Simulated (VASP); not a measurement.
# HfO2 (P1) in VASP: notebook, part 3 of 3

VASP 6.6.1.

### Step 5. Single point, PBE

This run uses another cell than the first one, of 12.74 Å³/atom.

INCAR reads:

```
SYSTEM = HfO2
PREC = Accurate
ENCUT = 520
EDIFF = 1E-6
ISMEAR = 0
SIGMA = 0.05
LREAL = .FALSE.
LASPH = .TRUE.
NELM = 120
ALGO = Normal
ISIF = 2
LWAVE = .FALSE.
LCHARG = .FALSE.
GGA = PE
NBANDS = 106
GGA_COMPAT = .FALSE.
```

KPOINTS reads:

```
Automatic mesh
0
G
  2 2 2
  0 0 0
```

POSCAR reads:

```
HfO2
1.0
    0.0000000000      5.3466730000      5.3466730000
    5.3466730000      0.0000000000      5.3466730000
    5.3466730000      5.3466730000      0.0000000000
Hf O
8 16
Direct
   -0.0645932527      0.1002730109     -0.0829364354
   -0.1404541665      0.0521611290      0.4372194634
   -0.0151380120      0.6458627636     -0.1022757517
   -0.0432164077      0.5137809999      0.4405152513
    0.4429076736      0.0278031778     -0.0719667165
    0.3589520997      0.0531712899      0.3987140227
    0.4355170963      0.4963728846     -0.1124567558
    0.4444186132      0.5710489495      0.3274019189
   -0.1836794582      0.2563339856      0.1376248370
    0.1847741577      0.1399358068      0.6936573454
    0.0442033766      0.7721931003      0.0000811720
    0.0412762292      0.6494344240      0.5569643964
    0.5374714332      0.1401056320      0.0853014576
    0.5634502989      0.2778141659      0.5229264068
    0.7120749670      0.6628559480      0.1665009250
    0.4111984219      0.7009120438      0.6021917742
    0.2692924179      0.4689545256      0.2337561134
    0.2366538967      0.3672947644      0.9032557256
    0.2189253018      0.9091717410      0.2726134551
    0.4615287862      0.7410760860      0.9741677675
    1.0020293929      0.1984519158      0.4544739317
    0.7547899413      0.3589654725      0.7052568953
    0.7532729232      0.8292858007      0.4111270691
    0.7731469645      0.9782631180      0.7731881116
```

Potentials or basis: VASP PAW PBE potentials, release 64 (Hf_pv, O).

The run is started by

```sh
$ cat potpaw_PBE.64/Hf_pv/POTCAR potpaw_PBE.64/O/POTCAR > POTCAR
$ mpirun -np 1 vasp_std > vasp.out
```

OUTCAR:

```text
SYSTEM = HfO2
   PREC = Accurate
   ENCUT = 520
   EDIFF = 1E-6
   ISMEAR = 0
   LREAL = .FALSE.
   LASPH = .TRUE.
   NELM = 120
   ISIF = 2
   GGA = PE

 ion  position               nearest neighbor table
   1  0.935  0.100  0.917-  10 1.84  11 2.04   9 2.09  22 2.15  13 2.53  24 2.65   3 3.34   4 3.38
                             7 3.49   2 3.53   5 3.63   6 3.67
   2  0.860  0.052  0.437-  21 1.97  14 2.04   9 2.09  24 2.12  19 2.26  23 2.32  12 2.51   5 3.45
                             3 3.49   1 3.53   8 3.60   6 3.64   4 3.75
   3  0.985  0.646  0.898-  11 1.80  18 2.01  15 2.05  24 2.21  12 2.38   7 2.98   1 3.34   2 3.49
                             5 3.62   4 3.62   8 3.84
[... 1076 lines left out ...]
  in kB      -94.7498363    -63.3983593    -34.7193603     28.9063152     15.0571930    -20.0843656
  external PRESSURE =     -64.2891853 kB  Pullay stress =       0.0000000 kB

 VOLUME and BASIS-vectors are now :
 -----------------------------------------------------------------------------
  energy-cutoff  :      520.00
  volume of cell :      305.69
      direct lattice vectors                 reciprocal lattice vectors
     0.000000000  5.346673000  5.346673000    -0.093516099  0.093516099  0.093516099
     5.346673000  0.000000000  5.346673000     0.093516099 -0.093516099  0.093516099
     5.346673000  5.346673000  0.000000000     0.093516099  0.093516099 -0.093516099

 POSITION                                       TOTAL-FORCE (eV/Angst)
 -----------------------------------------------------------------------------------
      5.43937      9.90455      5.53744         3.431833     -2.299209     -3.872718
      2.61656      6.93338      4.87460        -2.232639     -0.199506     -0.924931
      8.25305     10.06557      8.71895        -2.336596     -5.435978     -4.764101
      5.10231      7.47090      7.86263         2.741073     -1.428671      1.307293
      5.11055      7.32997      2.51674         0.404733      0.304209      1.165461
      2.41608      4.05099      2.20349        -0.667540      0.385395     -1.932146
[... 16 lines left out ...]
      6.63208      6.22567      8.46142         1.053256     -1.541667      0.450720
      9.36444      8.26775      9.36422        -1.084056      0.845334     -1.518229
 -----------------------------------------------------------------------------------
    total drift:                               -0.000445      0.000968     -0.000465

  FREE ENERGIE OF THE ION-ELECTRON SYSTEM (eV)
  ---------------------------------------------------
  free  energy   TOTEN  =      -232.0609864357 eV

  energy  without entropy=     -232.0609864357  energy(sigma->0) =     -232.06098644
```

It took 9.8 min on 1 thread of Oxide Virtual Turin-like, shared host; peak memory 0.5 GiB.

What came out:

- Free energy: -232.0610 eV
- Pressure: -6.4 GPa
- Largest force: 7.596 eV/Å
- Band gap on the k mesh: 2.63 eV (least direct gap 2.79 eV)

Forces in eV/Å, atoms in the order of the input:
```
Hf   3.432 -2.299 -3.873
Hf  -2.233 -0.200 -0.925
Hf  -2.337 -5.436 -4.764
Hf   2.741 -1.429  1.307
Hf   0.405  0.304  1.165
Hf  -0.668  0.385 -1.932
Hf   0.664  2.185  1.282
Hf   0.413 -1.487  0.008
O   -2.178 -0.150  0.439
O   -1.631  1.206  3.088
O    1.582  2.399  3.127
O    0.373  2.291 -0.604
O   -0.239 -0.530 -0.602
O    0.301 -0.510 -1.450
O   -0.343  0.492 -1.095
O    0.603 -2.434  0.088
O   -0.837  2.233 -0.594
O    0.219  0.894  0.207
O   -0.296  0.713  3.157
O   -1.613 -0.395 -0.244
O   -1.867  0.920  3.583
O    3.541  1.542 -0.304
O    1.053 -1.542  0.451
O   -1.084  0.845 -1.518
```

Levels at points of the mesh, in eV from the valence-band top:
```
           k point  band 84  band 85  band 86  band 87  band 88  band 89  band 90  band 91  band 92  band 93
(0.00, 0.00, 0.00)    -1.10    -0.91    -0.59    -0.54    -0.07     2.72     2.82     3.09     3.36     3.53
(0.50, 0.00, 0.00)    -1.11    -1.05    -0.61    -0.54    -0.28     2.63     2.83     3.34     3.37     3.67
(0.00, 0.50, 0.00)    -1.04    -1.00    -0.68    -0.49    -0.09     2.95     3.06     3.19     3.46     3.60
(0.00, 0.00, 0.50)    -1.18    -0.95    -0.60    -0.55    -0.07     2.80     3.19     3.26     3.41     3.50
(0.50, 0.50, 0.50)    -1.06    -1.05    -0.74    -0.50    -0.22     2.80     2.92     3.20     3.37     3.55
(0.50, 0.50, 0.00)    -0.99    -0.94    -0.69    -0.59    -0.15     2.74     3.00     3.23     3.35     3.55
(0.00, 0.50, 0.50)    -1.09    -0.88    -0.66    -0.54     0.00     2.81     2.95     3.22     3.34     3.55
(0.50, 0.00, 0.50)    -1.12    -1.01    -0.56    -0.49    -0.20     2.78     3.09     3.20     3.35     3.55
```

Caveat: the k points lie up to 0.51 Å⁻¹ apart; spin-orbit coupling is left out, which moves the levels of the heavy elements; forces of over 1 eV/Å act on the atoms, so gaps and moduli don't describe the material at rest.

### Step 6. Single point, PBE

This run uses another cell than the first one, of 12.91 Å³/atom.

INCAR reads:

```
SYSTEM = HfO2
PREC = Accurate ; ENCUT = 520
EDIFF = 1E-6 ; ISMEAR = 0
SIGMA = 0.05 ; LREAL = .False.
LASPH = .True. ; NELM = 120
ALGO = Normal ; ISIF = 2
LWAVE = .False. ; LCHARG = .False.
GGA = PE ; NBANDS = 106
GGA_COMPAT = .False.
```

KPOINTS reads:

```
regular mesh
0
Gamma
  2 2 2
  0 0 0
```

POSCAR reads:

```
HfO2
1.0
    0.0000000000      5.3701130000      5.3701130000
    5.3701130000      0.0000000000      5.3701130000
    5.3701130000      5.3701130000      0.0000000000
Hf O
8 16
Direct
   -0.1673826975      0.0049984051      0.1270179976
   -0.1313221901      0.0613257114      0.5959844793
   -0.0827287061      0.4845243480      0.0407379696
   -0.0969508463      0.5383575727      0.5289054439
    0.3478848583     -0.0273310822      0.0989528526
    0.3495885468      0.0803858317      0.5578392857
    0.3979952563      0.5446102345      0.0214596043
    0.4618237084      0.5186465350      0.5449355535
    0.0418777035      0.1148798917      0.1916849794
    0.0147819050      0.1798166072      0.6296402888
    0.0670874151      0.6818288554      0.0675395471
    0.0772370153      0.6834488399      0.7025989025
    0.5723818102      0.2347894728      0.1883211769
    0.5998570235      0.2239660506      0.5306780323
    0.5529503755      0.6642174941      0.1147540098
    0.5891863914      0.5558800159      0.7078695551
    0.2362744508      0.4110955393      0.3972697595
    0.3074670868      0.3470647638      0.9409558048
    0.3899131173      0.9033157217      0.4018342817
    0.2733291646      0.8762354721      0.8751878219
    0.8015051080      0.4435091031      0.3769591068
    0.8485087744      0.3949771634      0.8915704381
    0.7679573968      0.8851318399      0.4256940217
    0.6919878595      0.9705598374      0.9319459386
```

Potentials or basis: VASP PAW PBE potentials, release 64 (Hf_pv, O).

The run is started by

```sh
$ cat potpaw_PBE.64/Hf_pv/POTCAR potpaw_PBE.64/O/POTCAR > POTCAR
$ mpirun -np 1 vasp_std > vasp.out
```

Run time: 10 min. Hardware: 1 thread of Oxide Virtual Turin-like, shared host; peak memory 0.5 GiB.

Results (log left out):

* Free energy: -231.7211 eV
* Pressure: -9.7 GPa
* Largest force: 5.337 eV/Å
* Band gap on the k mesh: 2.29 eV (least direct gap 2.35 eV)

Forces on the atoms (eV/Å):
```
Hf  -2.643 -2.345  3.021
Hf  -1.782  1.783 -2.472
Hf  -0.185  0.733  3.134
Hf  -0.396  1.227 -0.296
Hf  -0.587  2.034  4.710
Hf  -1.568 -1.061  1.463
Hf  -0.530  0.318 -2.456
Hf   2.649 -0.122 -0.565
O    1.363 -0.968 -1.839
O    0.210  1.240  0.463
O    1.813  0.310 -2.864
O   -0.420 -1.583  0.356
O   -0.167 -0.573 -1.105
O    1.012 -1.096 -3.106
O    0.572 -0.049 -2.207
O   -0.277 -1.673 -1.067
O    1.916  0.060  0.196
O   -1.033 -0.182 -1.059
O   -1.180 -1.219 -0.636
O    1.932  0.740  4.920
O    0.746  0.063  1.165
O   -1.511 -0.157  1.290
O   -0.040  2.809 -2.446
O    0.106 -0.285  1.401
```

Stress tensor (GPa, compression positive):
```
-12.42  -2.21   0.59
 -2.21 -10.44   1.06
  0.59   1.06  -6.11
```

Levels at points of the mesh, in eV from the valence-band top:
| k point | band 84 | band 85 | band 86 | band 87 | band 88 | band 89 | band 90 | band 91 | band 92 | band 93 |
| --- | --- | --- | --- | --- | --- | --- | --- | --- | --- | --- |
| (0.00, 0.00, 0.00) | -0.97 | -0.67 | -0.51 | -0.45 | -0.07 | 2.33 | 2.70 | 3.16 | 3.31 | 3.52 |
| (0.50, 0.00, 0.00) | -0.94 | -0.80 | -0.73 | -0.53 | -0.08 | 2.53 | 2.74 | 3.12 | 3.43 | 3.58 |
| (0.00, 0.50, 0.00) | -0.98 | -0.82 | -0.72 | -0.41 | -0.10 | 2.43 | 2.87 | 3.06 | 3.34 | 3.60 |
| (0.00, 0.00, 0.50) | -0.99 | -0.84 | -0.57 | -0.38 | -0.05 | 2.52 | 3.02 | 3.21 | 3.49 | 3.51 |
| (0.50, 0.50, 0.50) | -1.03 | -0.93 | -0.63 | -0.44 | -0.11 | 2.53 | 2.90 | 3.21 | 3.44 | 3.65 |
| (0.50, 0.50, 0.00) | -1.06 | -0.81 | -0.50 | -0.28 | -0.05 | 2.29 | 2.82 | 3.23 | 3.40 | 3.70 |
| (0.00, 0.50, 0.50) | -1.11 | -0.87 | -0.71 | -0.37 | -0.05 | 2.53 | 2.86 | 3.06 | 3.42 | 3.55 |
| (0.50, 0.00, 0.50) | -0.81 | -0.70 | -0.67 | -0.44 | 0.00 | 2.69 | 3.01 | 3.20 | 3.49 | 3.51 |

Caveat: the k points lie up to 0.51 Å⁻¹ apart; spin-orbit coupling is left out, which moves the levels of the heavy elements; forces of over 1 eV/Å act on the atoms, so gaps and moduli don't describe the material at rest.

### Step 7. Overview

```csv
cell,gap on the mesh (eV),pressure (GPa),largest force (eV/Å)
"a = 7.446 Å, angles 60.0°, 24 atoms, atomic positions A",2.92,-1.3,7.47
"a = 7.491 Å, angles 60.0°, 24 atoms, atomic positions B",2.73,-1.2,8.15
"a = 7.499 Å, angles 60.0°, 24 atoms, atomic positions C",2.66,-9.4,5.10
"a = 7.561 Å, angles 60.0°, 24 atoms, atomic positions D",2.63,-6.4,7.60
"a = 7.594 Å, angles 60.0°, 24 atoms, atomic positions E",2.29,-9.7,5.34
```

Alike in all rows: task single point; level PBE; potentials or basis VASP PAW PBE potentials, release 64 (Hf_pv, O); no spin polarisation; k mesh 2 × 2 × 2; cutoff (eV) 520; smearing gaussian 0.05 eV.

Caveats: all runs use coarse meshes; spin-orbit coupling is left out, which moves the levels of the heavy elements; forces of over 1 eV/Å act on the atoms, so gaps and moduli don't describe the material at rest.

Absolute energies hang on the potentials; compare differences alone.
